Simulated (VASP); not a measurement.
Input of a VASP 6.6.1 run:

The input INCAR:

```
SYSTEM = Mn3SnN
PREC     = Accurate       ! precision mode
ENCUT    = 600            ! plane-wave cutoff, eV
EDIFF    = 1E-6           ! SCF threshold, eV
ISMEAR   = 0              ! smearing method
SIGMA    = 0.15           ! smearing width, eV
LREAL    = .FALSE.        ! projectors in reciprocal space
LASPH    = .TRUE.         ! aspherical terms in the spheres
NELM     = 150            ! most SCF steps
ALGO     = Normal         ! electronic algorithm
ISIF     = 3              ! what is computed and relaxed
LWAVE    = .FALSE.        ! write WAVECAR
LCHARG   = .FALSE.        ! write CHGCAR
ISPIN    = 2              ! spin polarisation
MAGMOM   = 4 4 4 0 0      ! initial moments
LORBIT   = 11             ! projections on sites
LMAXMIX  = 4              ! l up to which the mixer works
GGA      = B5             ! functional
ALDAX    = 1.0          
AGGAX    = 1.0          
AGGAC    = 1.0          
ALDAC    = 0.0          
IVDW     = 12             ! dispersion correction
VDW_S6   = 1.0          
VDW_S8   = 2.6996       
VDW_A1   = 0.4298       
VDW_A2   = 4.2359       
IBRION   = 2              ! ionic algorithm
NSW      = 60             ! ionic steps
EDIFFG   = -0.01          ! ionic threshold
```

KPOINTS

```
regular mesh
0
G
  6 6 6
  0 0 0
```

POSCAR

```
Mn3SnN
1.0
    3.8789410000      0.0000000000      0.0000000000
    0.0000000000      3.8789410000      0.0000000000
    0.0000000000      0.0000000000      3.8789410000
Mn Sn N
3 1 1
Direct
    0.0000000000      0.5000000000      0.5000000000
    0.5000000000      0.5000000000      0.0000000000
    0.5000000000      0.0000000000      0.5000000000
    0.0000000000      0.0000000000      0.0000000000
    0.5000000000      0.5000000000      0.5000000000
```

Potentials or basis: VASP PAW PBE potentials, release 64 (Mn_pv, Sn_d, N).

Launch:

```sh
$ cat potpaw_PBE.64/Mn_pv/POTCAR potpaw_PBE.64/Sn_d/POTCAR potpaw_PBE.64/N/POTCAR > POTCAR
$ mpirun -np 1 vasp_std > vasp.out
```

Q: What does it give for the space group after relaxing (to 0.1 Å)?

A: Pm-3m (No. 221).

Q: Predict the net moment.

A: 2.63 μB per cell.

Final structure:
```
CELL_PARAMETERS angstrom
3.85608 0.00000 0.00000
0.00000 3.85608 0.00000
0.00000 0.00000 3.85608
ATOMIC_POSITIONS crystal
Mn 0.00000 0.50000 0.50000
Mn 0.50000 0.50000 0.00000
Mn 0.50000 0.00000 0.50000
Sn 0.00000 0.00000 0.00000
N 0.50000 0.50000 0.50000
```

Caveat: the run started ferromagnetic, and an antiferromagnetic order may lie lower in energy.

Timing: the BLYP+D3(BJ) cell relaxation behind this (5 atoms in its input) took 2.1 min of wall time on one MPI rank of Intel Xeon 6975P-C (Granite Rapids). The host was shared with other jobs.
